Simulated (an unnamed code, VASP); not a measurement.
Li2O: VASP beside the unnamed code

```
Li O
1.0
     1.63574    0.94440    2.67118
    -1.63574    0.94440    2.67118
     0.00000   -1.88879    2.67118
Li O
2 1
Direct
  0.75000 0.75000 0.75000
  0.25000 0.25000 0.25000
  0.00000 0.00000 0.00000
```

Alike in both runs: functional PBE; k mesh 8 × 8 × 8; occupations gaussian, width 0.02 eV; no spin polarisation.

The unnamed code relaxed the structure, and its values are those at the end. VASP's run is a single point on that final structure, the one shown.

|  | VASP | unnamed code |
| --- | --- | --- |
| version | VASP 6.6.1 | unnamed code |
| potentials or method | VASP PAW PBE potentials, release 64 (Li_sv, O), cutoff 750 eV | scalar-relativistic, plane waves, PAW |
| valence electrons in the cell | 12 | 12 |

```tsv
	VASP	unnamed code	unnamed code less VASP
gap on the k mesh at the Fermi level (eV)	4.97	4.98	+0.013
least direct gap on the mesh (eV)	5.23	5.23	0.000
pressure (GPa)	-0.4	0.0	+0.34
```

Run times:

- unnamed code: 4.8 s of wall time on 1 thread (processor not recorded), started by `dft run input.yaml --threads 1 --pin off --max-ram 1331MiB --backend cpu --events-out ev --progress --plain --runs-dir out`.

Each run was timed once on a shared host, so it is rough. The unnamed code's time covers its whole relaxation, of 4 steps. The unnamed code was a development build. These times show the scale of the cost.
